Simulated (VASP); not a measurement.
Pr4O: relaxation of cell and atoms with PBE

Pr4O:

```
Pr O
1.0
    -5.26031   -0.01498    0.00608
     0.00608    0.06211   -5.22656
    -0.02996  -10.45219    0.12421
Pr O
8 2
Direct
  0.00202 0.51747 0.75039
  0.01590 0.50457 0.24139
  0.48847 0.99795 0.75257
  0.47837 0.00502 0.25245
  0.50141 0.49058 0.99817
  0.50533 0.48364 0.50391
  0.99880 0.99482 0.00066
  0.00657 0.99463 0.49646
  0.49961 0.50559 0.75458
  0.50351 0.50572 0.24943
```

```
Program                : VASP 6.6.1
Task                   : relaxation of cell and atoms
Functional             : PBE
Potentials or basis    : VASP PAW PBE potentials, release 64 (Pr_3, O), 4f in core
Cutoff                 : 600 eV
k mesh                 : 4 × 4 × 2
Occupations            : gaussian, width 0.2 eV
Spin                   : no spin polarisation
Dipole correction      : no
Further INCAR settings : ALGO = Normal; EDIFF = 1e-07; IBRION = 2; EDIFFG = -0.025; NSW = 80; ISIF = 3
```

```
Relaxed volume                        : 27.66 Å³/atom
Relaxed cell                          : a = 5.171 Å, b = 5.171 Å, c = 10.344 Å, α = 90.00°, β = 90.00°, γ = 90.00°
Space group after relaxing (to 0.1 Å) : Pm-3m (No. 221)
Energy gained by relaxing             : 21.7 meV/atom
Ionic steps                           : 10
Pressure after relaxing               : 0.0 GPa
Largest force after relaxing          : 0.013 eV/Å
Band gap on the k mesh                : zero (bands 50 and 51 overlap by 1.72 eV)
```

Forces on the atoms (eV/Å):
```
Pr  -0.004  0.008  0.005
Pr  -0.002 -0.008  0.004
Pr  -0.010  0.006  0.005
Pr   0.003  0.000 -0.006
Pr  -0.001  0.002 -0.002
Pr   0.008 -0.006 -0.007
Pr  -0.001  0.000  0.005
Pr   0.005 -0.001 -0.003
O   -0.004  0.001  0.003
O    0.004 -0.002 -0.004
```

The path:
```
step  energy change (eV)  largest force (eV/Å)  pressure (GPa)  volume (Å³)
   1              0.0000                0.6221           -1.71       287.32
   2             -0.1239                0.4766            0.43       274.71
   3             -0.1254                0.4576            0.72       273.18
   4             -0.1762                0.2937            0.42       274.59
   5             -0.2027                0.1300            0.04       276.51
   6             -0.2126                0.0899           -0.06       277.09
   7             -0.2143                0.0677           -0.13       277.44
   8             -0.2157                0.0414            0.09       276.25
   9             -0.2157                0.0386            0.12       276.12
  10             -0.2166                0.0129            0.03       276.58
```

Final structure:
```
Pr O
1.0
    -5.17101    0.00016    0.00002
    -0.00001    0.00012   -5.17087
     0.00010  -10.34398    0.00042
Pr O
8 2
Direct
  0.99955 0.50051 0.75020
  0.00024 0.49994 0.24976
  0.49926 0.00039 0.75015
  0.50038 0.99957 0.24999
  0.49991 0.49997 0.00004
  0.50049 0.49960 0.49989
  0.99985 0.00029 0.00002
  0.00032 0.99979 0.49997
  0.49949 0.50039 0.75005
  0.50051 0.49954 0.24993
```

Levels at points of the mesh, in eV from the Fermi level:
```csv
k point,band 46,band 47,band 48,band 49,band 50,band 51,band 52,band 53,band 54,band 55
"(0.00, 0.00, 0.00)",-1.50,-1.50,-1.48,-0.86,-0.45,-0.32,0.40,0.40,0.95,0.95
"(0.50, 0.00, 0.00)",-0.38,-0.32,-0.14,-0.14,0.35,0.37,0.37,0.40,0.40,0.47
"(0.00, 0.50, 0.00)",-0.38,-0.32,-0.14,-0.14,0.35,0.37,0.37,0.40,0.40,0.47
"(0.50, 0.50, 0.00)",-0.38,-0.14,-0.14,0.35,0.37,0.37,0.47,0.81,0.81,1.22
"(0.00, 0.00, 0.50)",-1.59,-1.22,-1.21,-0.89,-0.89,-0.89,-0.89,0.75,0.75,1.87
"(0.50, 0.00, 0.50)",-0.46,-0.06,-0.06,-0.03,-0.03,0.18,0.19,0.38,0.38,0.44
"(0.00, 0.50, 0.50)",-0.46,-0.06,-0.06,-0.03,-0.03,0.18,0.19,0.38,0.38,0.44
"(0.50, 0.50, 0.50)",-0.81,-0.81,-0.81,0.83,0.83,0.93,0.93,0.93,0.93,1.52
```

Run time: 44 min on 1 thread of AMD EPYC 9R14 (Zen 4) (shared host), peak memory 0.58 GiB.

Caveat: spin-orbit coupling is left out, which moves the levels of the heavy elements; the 4f electrons are frozen in the core, so they carry no moment and show no levels; the run has no spin polarisation. With open d or f shells a metallic result of PBE can be an artefact of self-interaction; +U or a hybrid may open a gap.
